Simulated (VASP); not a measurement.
# Sn (P6_3/mmc) in VASP: further runs

Sn is run at these levels: PBEsol; tasks: single point, relaxation of cell and atoms.

Everything below comes from runs of VASP 6.6.1. Logs are shortened: lines on timing, memory, paths and dates and some standing lists are left out, and cuts for length are marked.

## 1. The cell of the first run

Symmetry: P6_3/mmc, No. 194, hexagonal system. The conventional cell has a = 3.342 Å, b = 3.342 Å, c = 5.427 Å, α = 90.00°, β = 90.00°, γ = 120.00°. Sn (site symmetry -6m2) has 12 Sn at 3.33 to 3.34 Å within 4.4 Å.

This isn't the form of Sn at room conditions, which is tetragonal (white tin).

## 2. Single point, PBEsol

INCAR

```
PREC = Accurate
ENCUT = 520
EDIFF = 1E-7
ISMEAR = 0
SIGMA = 0.1
LREAL = F
LASPH = T
NELM = 80
ALGO = Normal
ISIF = 2
LWAVE = F
LCHARG = F
GGA = PS
NBANDS = 21
```

KPOINTS

```
regular mesh
0
Gamma
  12 12 8
```

POSCAR

```
Sn
1.0
    3.3419930131      0.0000000000      0.0000000000
   -1.6709965065      2.8942508486      0.0000000000
    0.0000000000      0.0000000000      5.4265632073
Sn
2
Direct
    0.3333333333      0.6666666667      0.2500000000
    0.6666666667      0.3333333333      0.7500000000
```

Potentials or basis: VASP PAW PBE potentials, release 64 (Sn_d).

Launch:

```bash
cat potpaw_PBE.64/Sn_d/POTCAR > POTCAR
mpirun -np 1 vasp_std > vasp.out
```

OUTCAR:

```text
PREC = Accurate
   ENCUT = 520
   EDIFF = 1E-7
   ISMEAR = 0
   LREAL = F
   LASPH = T
   NELM = 80
   ISIF = 2
   GGA = PS

 ion  position               nearest neighbor table
   1  0.333  0.667  0.250-   2 3.33   2 3.33   2 3.33   2 3.33   2 3.33   2 3.33
   2  0.667  0.333  0.750-   1 3.33   1 3.33   1 3.33   1 3.33   1 3.33   1 3.33

  LATTYP: Found a hexagonal cell.
 ALAT       =     3.3419930131
 C/A-ratio  =     1.6237506141

  Lattice vectors:

 A1 = (   3.3419930131,   0.0000000000,   0.0000000000)
 A2 = (  -1.6709965065,   2.8942508486,   0.0000000000)
 A3 = (   0.0000000000,   0.0000000000,   5.4265632073)

Analysis of symmetry for initial positions (statically):
=====================================================================
 Subroutine PRICEL returns:
 Original cell was already a primitive cell.

 Routine SETGRP: Setting up the symmetry group for a
 hexagonal supercell.

 Subroutine GETGRP returns: Found 24 space group operations
 (whereof 12 operations were pure point group operations)
 out of a pool of 24 trial point group operations.

The static configuration has the point symmetry D_3d.
 The point group associated with its full space group is D_6h.

Analysis of symmetry for dynamics (positions and initial velocities):
=====================================================================
 Subroutine PRICEL returns:
 Original cell was already a primitive cell.

 Routine SETGRP: Setting up the symmetry group for a
 hexagonal supercell.

 Subroutine GETGRP returns: Found 24 space group operations
 (whereof 12 operations were pure point group operations)
 out of a pool of 24 trial point group operations.

The dynamic configuration has the point symmetry D_3d.
 The point group associated with its full space group is D_6h.

 Subroutine INISYM returns: Found 24 space group operations
 (whereof 12 operations are pure point group operations),
 and found     1 'primitive' translations

----------------------------------------------------------------------------------------

                                     Primitive cell

  volume of cell :      52.4888

  direct lattice vectors                    reciprocal lattice vectors
     3.341993013  0.000000000  0.000000000     0.299222648  0.172756277  0.000000000
    -1.670996507  2.894250849  0.000000000     0.000000000  0.345512553  0.000000000
     0.000000000  0.000000000  5.426563207     0.000000000  0.000000000  0.184278698

  length of vectors
     3.341993013  3.341993013  5.426563207     0.345512553  0.345512553  0.184278698

  position of ions in fractional coordinates (direct lattice)
     0.333333333  0.666666667  0.250000000
     0.666666667  0.333333333  0.750000000

  ion indices of the primitive-cell ions
   primitive index   ion index
                 1           1
                 2           2

----------------------------------------------------------------------------------------

 KPOINTS: regular mesh

Automatic generation of k-mesh.
 Grid dimensions read from file:
 generate k-points for:   12   12    8

 Generating k-lattice:

  Cartesian coordinates                     Fractional coordinates (reciprocal lattice)
     0.024935221  0.014396356  0.000000000     0.083333333  0.000000000  0.000000000
     0.000000000  0.028792713  0.000000000     0.000000000  0.083333333  0.000000000
     0.000000000  0.000000000  0.023034837     0.000000000  0.000000000  0.125000000

  Length of vectors
     0.028792713  0.028792713  0.023034837

  Shift w.r.t. Gamma in fractional coordinates (k-lattice)
     0.000000000  0.000000000  0.000000000

 Subroutine IBZKPT returns following result:
 ===========================================

 Found     95 irreducible k-points:

 Following reciprocal coordinates:
            Coordinates               Weight
  0.000000  0.000000  0.000000      1.000000
  0.083333  0.000000  0.000000      6.000000
  0.166667  0.000000  0.000000      6.000000
  0.250000  0.000000  0.000000      6.000000
  0.333333  0.000000  0.000000      6.000000
  0.416667  0.000000  0.000000      6.000000
[... 16 lines left out ...]
  0.250000  0.000000  0.125000     12.000000
  0.333333  0.000000  0.125000     12.000000
 [... further k-points ...]
   k-points           NKPTS =     95   k-points in BZ     NKDIM =     95   number of bands    NBANDS=     21
   number of dos      NEDOS =    301   number of ions     NIONS =      2
   total plane-waves  NPLWV =  31360
   dimension x,y,z NGX =    28 NGY =   28 NGZ =   40
   dimension x,y,z NGXF=    56 NGYF=   56 NGZF=   80
   ions per type =               2
   NGX,Y,Z   is equivalent  to a cutoff of  13.93, 13.93, 12.25 a.u.
   NGXF,Y,Z  is equivalent  to a cutoff of  27.86, 27.86, 24.51 a.u.
 SYSTEM =  unknown system
   PREC   = accura    normal or accurate (medium, high low for compatibility)
   ISTART =      0    job   : 0-new  1-cont  2-samecut
   ICHARG =      2    charge: 1-file 2-atom 10-const
   ISPIN  =      1    spin polarized calculation?
   LNONCOLLINEAR =      F non collinear calculations
   LSORBIT =      F    spin-orbit coupling
   LASPH  =      T    aspherical Exc in radial PAW
   ENCUT  =  520.0 eV  38.22 Ry    6.18 a.u.   6.21  6.21 10.09*2*pi/ulx,y,z
   NELM   =     80;   NELMIN=  2; NELMDL= -5     # of ELM steps
   EDIFF  = 0.1E-06   stopping-criterion for ELM
   LREAL  =      F    real-space projection
   EDIFFG = 0.1E-05   stopping-criterion for IOM
   NSW    =      0    number of steps for IOM
   IBRION =     -1    ionic relax: 0-MD 1-quasi-New 2-CG
   NFREE  =      0    steps in history (QN), initial steepest desc. (CG)
   ISIF   =      2    stress and relaxation
   ISYM   =      2    0-nonsym 1-usesym 2-fastsym
   POTIM  = 0.5000    time-step for ionic-motion
   TEBEG  =    0.0;   TEEND  =   0.0 temperature during run
   PSTRESS=    0.0 pullay stress
   NELECT =      28.0000    total number of electrons
   NUPDOWN=      -1.0000    fix difference up-down
   EMIN   =  10.00;   EMAX   =-10.00  energy-range for DOS
   EFERMI =   0.00;   METHOD = LEGACY
   ISMEAR =     0;   SIGMA  =   0.10  broadening in eV -4-tet -1-fermi 0-gaus
   EFERMI_NEDOS =   21; number of points for ismear=-14 and -15
   IALGO  =     38    algorithm
   IMIX   =      4    mixing-type and parameters
     AMIX     =   0.40;   BMIX     =  1.00
     AMIX_MAG =   1.60;   BMIX_MAG =  1.00
  volume/ion in A,a.u.               =      26.24       177.11
  Fermi-wavevector in a.u.,A,eV,Ry     =   1.327716  2.509020 23.984769  1.762831
  Thomas-Fermi vector in A             =   2.457008
   LORBIT       =      0    0 simple, 1 ext, 2 COOP (PROOUT), +10 PAW based schemes
   GGA     = PS    functional components
   LHFCALC =     F    Hartree Fock is set to
   AEXX    =    0.0000 exact exchange contribution
   IVDW    =     0    specifies the selected vdW correction
   LEPSILON=     F    determine dielectric tensor
   LRPA    =     F    only Hartree local field effects (RPA)
 non-spin polarized calculation
 Gauss-broadening in eV      SIGMA  =   0.10
  energy-cutoff  :      520.00
  volume of cell :       52.49
 maximum number of plane-waves:      1430
 NGX is ok and might be reduce to    28
   NGX = 13   NGY = 13   NGZ = 21

 number of electron      28.0000002 magnetization

 Free energy of the ion-electron system (eV)
  ---------------------------------------------------
  ext. energy  EPLUGINS =         0.00000000
  ---------------------------------------------------
  free energy    TOTEN  =        -8.47809005 eV

  energy without entropy =       -8.47316765  energy(sigma->0) =       -8.47562885

 E-fermi :   8.2498     XC(G=0): -10.6700

 val. band max:        8.2468540934   @ k =   0.2500   0.2500   0.2500
 cond. band min:       8.2697270138   @ k =   0.1667   0.0833   0.3750
 fundamental gap:      0.0228729204
 Fermi energy:         8.2497974065

 k-point     1 :       0.0000    0.0000    0.0000
  band No.  band energies     occupation
      1     -13.0699      2.00000
      2     -13.0656      2.00000
      3     -13.0594      2.00000
      4     -13.0594      2.00000
      5     -13.0469      2.00000
      6     -13.0469      2.00000
[... 13 lines left out ...]
     20      18.1996      0.00000
     21      20.5135      0.00000

 k-point     2 :       0.0833    0.0000    0.0000
  band No.  band energies     occupation
      1     -13.0768      2.00000
      2     -13.0661      2.00000
      3     -13.0492      2.00000
      4     -13.0491      2.00000
      5     -13.0405      2.00000
      6     -13.0368      2.00000
[... 13 lines left out ...]
     20      18.7139      0.00000
     21      19.8723      0.00000

 k-point     3 :       0.1667    0.0000    0.0000
  band No.  band energies     occupation
      1     -13.0960      2.00000
      2     -13.0577      2.00000
      3     -13.0408      2.00000
      4     -13.0305      2.00000
      5     -13.0266      2.00000
      6     -13.0211      2.00000
[... 13 lines left out ...]
     20      18.7343      0.00000
     21      19.6215      0.00000

 k-point     4 :       0.2500    0.0000    0.0000
  band No.  band energies     occupation
      1     -13.1183      2.00000
      2     -13.0579      2.00000
      3     -13.0499      2.00000
      4     -13.0392      2.00000
      5     -13.0222      2.00000
      6     -12.9828      2.00000
[... 13 lines left out ...]
     20      18.1570      0.00000
     21      19.5795      0.00000

 k-point     5 :       0.3333    0.0000    0.0000
  band No.  band energies     occupation
      1     -13.1387      2.00000
      2     -13.0710      2.00000
      3     -13.0636      2.00000
      4     -13.0510      2.00000
      5     -12.9995      2.00000
      6     -12.9676      2.00000
[... 13 lines left out ...]
     20      17.6542      0.00000
     21      19.3193      0.00000

 k-point     6 :       0.4167    0.0000    0.0000
  band No.  band energies     occupation
      1     -13.1531      2.00000
      2     -13.0875      2.00000
      3     -13.0688      2.00000
      4     -13.0592      2.00000
      5     -12.9822      2.00000
      6     -12.9803      2.00000
[... 13 lines left out ...]
     20      17.3086      0.00000
     21      19.1393      0.00000

 k-point     7 :       0.5000    0.0000    0.0000
  band No.  band energies     occupation
      1     -13.1583      2.00000
      2     -13.0937      2.00000
      3     -13.0709      2.00000
      4     -13.0622      2.00000
      5     -12.9847      2.00000
      6     -12.9759      2.00000
[... 13 lines left out ...]
     20      17.1885      0.00000
     21      19.0778      0.00000
[... 291 lines left out ...]
      1     -13.0694      2.00000
      2     -13.0654      2.00000
      3     -13.0633      2.00000
      4     -13.0633      2.00000
      5     -13.0491      2.00000
      6     -13.0491      2.00000
[... 13 lines left out ...]
     20      18.3227      0.00000
     21      20.2037      0.00000

 k-point    21 :       0.0833    0.0000    0.1250
  band No.  band energies     occupation
      1     -13.0767      2.00000
      2     -13.0658      2.00000
      3     -13.0551      2.00000
      4     -13.0542      2.00000
      5     -13.0429      2.00000
      6     -13.0390      2.00000
[... 13 lines left out ...]
     20      18.6742      0.00000
     21      19.7372      0.00000

 k-point    22 :       0.1667    0.0000    0.1250
  band No.  band energies     occupation
      1     -13.0952      2.00000
      2     -13.0587      2.00000
      3     -13.0517      2.00000
      4     -13.0351      2.00000
      5     -13.0276      2.00000
      6     -13.0116      2.00000
[... 13 lines left out ...]
     20      18.5029      0.00000
     21      18.8329      0.00000

 k-point    23 :       0.2500    0.0000    0.1250
  band No.  band energies     occupation
      1     -13.1166      2.00000
      2     -13.0607      2.00000
      3     -13.0585      2.00000
      4     -13.0364      2.00000
      5     -13.0132      2.00000
      6     -12.9804      2.00000
[... 13 lines left out ...]
     20      17.6440      0.00000
     21      18.5191      0.00000

 k-point    24 :       0.3333    0.0000    0.1250
  band No.  band energies     occupation
      1     -13.1363      2.00000
      2     -13.0767      2.00000
      3     -13.0661      2.00000
      4     -13.0459      2.00000
      5     -12.9946      2.00000
      6     -12.9781      2.00000
[... 13 lines left out ...]
     20      17.1662      0.00000
     21      18.8782      0.00000

 [... further k-points ...]

------------------------ aborting loop because EDIFF is reached ----------------------------------------

  FORCE on cell =-STRESS in cart. coord.  units (eV):
  Direction    XX          YY          ZZ          XY          YZ          ZX
  --------------------------------------------------------------------------------------
  -------------------------------------------------------------------------------------
  Total       -0.0491676     -0.0491676     -0.0053117     -0.0000000      0.0000000      0.0000000
  in kB       -1.5007993     -1.5007993     -0.1621344     -0.0000000      0.0000000      0.0000000
  external PRESSURE =      -1.0545777 kB  Pullay stress =       0.0000000 kB

 VOLUME and BASIS-vectors are now :
 -----------------------------------------------------------------------------
  energy-cutoff  :      520.00
  volume of cell :       52.49
      direct lattice vectors                 reciprocal lattice vectors
     3.341993013  0.000000000  0.000000000     0.299222648  0.172756277  0.000000000
    -1.670996507  2.894250849  0.000000000     0.000000000  0.345512553  0.000000000
     0.000000000  0.000000000  5.426563207     0.000000000  0.000000000  0.184278698

 POSITION                                       TOTAL-FORCE (eV/Angst)
 -----------------------------------------------------------------------------------
     -0.00000      1.92950      1.35664        -0.000000      0.000000      0.000000
      1.67100      0.96475      4.06992         0.000000     -0.000000      0.000000
 -----------------------------------------------------------------------------------
    total drift:                               -0.000000      0.000000     -0.000000

  FREE ENERGIE OF THE ION-ELECTRON SYSTEM (eV)
  ---------------------------------------------------
  free  energy   TOTEN  =        -8.4780900532 eV

  energy  without entropy=       -8.4731676533  energy(sigma->0) =       -8.47562885
```

Wall time 2.2 min (1 thread of Intel Xeon 8259CL, shared host); peak memory 0.23 GiB.

What came out:

- Free energy: -8.4781 eV
- Pressure: -0.1 GPa
- Band gap on the k mesh: zero (bands 14 and 15 overlap by 8.52 eV)

Caveat: the PAW data sets were made with another functional, which shifts forces and pressure a little; spin-orbit coupling is left out, which moves the levels of the heavy elements.

## 3. Relaxation of cell and atoms, PBEsol

This run uses another cell than the first one, of 12.52 Å³/atom.

INCAR

```
PREC = Accurate
ENCUT = 600
EDIFF = 1E-6
ISMEAR = 0
SIGMA = 0.1
LREAL = False
LASPH = True
NELM = 80
ALGO = Normal
ISIF = 3
LWAVE = False
LCHARG = False
GGA = PS
IBRION = 2
NSW = 80
EDIFFG = -0.05
```

KPOINTS

```
regular mesh
0
Gamma
  12 12 6
```

POSCAR

```
Sn
1.0
    2.6339095860      0.0000000000      0.0000000000
   -1.3169547930      2.2810326128      0.0000000000
    0.0000000000      0.0000000000      4.1691170157
Sn
2
Direct
    0.3333333333      0.6666666667      0.2500000000
    0.6666666667      0.3333333333      0.7500000000
```

Potentials or basis: VASP PAW PBE potentials, release 64 (Sn_d).

Launch:

```bash
cat potpaw_PBE.64/Sn_d/POTCAR > POTCAR
mpirun -np 1 vasp_std > vasp.out
```

OUTCAR:

```text
PREC = Accurate
   ENCUT = 600
   EDIFF = 1E-6
   ISMEAR = 0
   LREAL = False
   LASPH = True
   NELM = 80
   ISIF = 3
   GGA = PS
   IBRION = 2
   NSW = 80
   EDIFFG = -0.05

 ion  position               nearest neighbor table
   1  0.333  0.667  0.250-   2 2.58   2 2.58   2 2.58   2 2.58   2 2.58   2 2.58   2 3.69   2 3.69
                             2 3.69   2 3.69   2 3.69   2 3.69
   2  0.667  0.333  0.750-   1 2.58   1 2.58   1 2.58   1 2.58   1 2.58   1 2.58   1 3.69   1 3.69
                             1 3.69   1 3.69   1 3.69   1 3.69

  LATTYP: Found a hexagonal cell.
 ALAT       =     2.6339095860
 C/A-ratio  =     1.5828626153

  Lattice vectors:

 A1 = (   2.6339095860,   0.0000000000,   0.0000000000)
[... 182 lines left out ...]

------------------------ aborting loop because EDIFF is reached ----------------------------------------

  FORCE on cell =-STRESS in cart. coord.  units (eV):
  Direction    XX          YY          ZZ          XY          YZ          ZX
  --------------------------------------------------------------------------------------
  -------------------------------------------------------------------------------------
  Total       37.2156460     37.2156460     39.9466080      0.0000000      0.0000000      0.0000000
  in kB     2380.4535013   2380.4535015   2555.1361591      0.0000000      0.0000000      0.0000000
  external PRESSURE =    2438.6810540 kB  Pullay stress =       0.0000000 kB
[... 1778 lines left out ...]
--------------------------------------- Ionic step        8  -------------------------------------------

 number of electron      28.0000009 magnetization

 Free energy of the ion-electron system (eV)
  ---------------------------------------------------
  ext. energy  EPLUGINS =         0.00000000
  ---------------------------------------------------
  free energy    TOTEN  =        -8.47499442 eV

  energy without entropy =       -8.46754641  energy(sigma->0) =       -8.47127042

 E-fermi :   8.3168     XC(G=0): -10.7003

 val. band max:        8.3048170541   @ k =   0.4167  -0.0000   0.0000
 cond. band min:       8.3318156412   @ k =   0.2500  -0.0000   0.1667
 fundamental gap:      0.0269985871
 Fermi energy:         8.3168069491
[... 533 lines left out ...]
  FREE ENERGIE OF THE ION-ELECTRON SYSTEM (eV)
  ---------------------------------------------------
  free  energy   TOTEN  =        -8.4749944223 eV

  energy  without entropy=       -8.4675464118  energy(sigma->0) =       -8.47127042

 reached required accuracy - stopping structural energy minimisation
```

Run time: 6 min. Hardware: 1 thread of Intel Xeon 8259CL, shared host; peak memory 0.18 GiB.

What came out:

| Item | Value |
| --- | --- |
| Free energy | -8.4750 eV |
| Relaxed volume | 26.08 Å³/atom |
| Relaxed cell | a = 3.346 Å, b = 3.346 Å, c = 5.379 Å, α = 90.00°, β = 90.00°, γ = 120.00° |
| Space group after relaxing (to 0.1 Å) | P6_3/mmc (No. 194) |
| Pressure after relaxing | 0.0 GPa |
| Band gap on the k mesh | zero (bands 14 and 15 overlap by 8.47 eV) |

Final structure:
```yaml
crystal:
  lattice:
    - [3.34606, 0.00000, 0.00000]
    - [-1.67303, 2.89778, 0.00000]
    - [0.00000, 0.00000, 5.37908]
  atoms:
    - { symbol: Sn, position: [0.33333, 0.66667, 0.25000] }
    - { symbol: Sn, position: [0.66667, 0.33333, 0.75000] }
```

Caveat: the volume moved by over 15 % at a fixed basis, so the end points are rough; the PAW data sets were made with another functional, which shifts forces and pressure a little; spin-orbit coupling is left out, which moves the levels of the heavy elements. Zero-point motion and thermal expansion aren't in these numbers.

(Continued in part 2 of 2.)
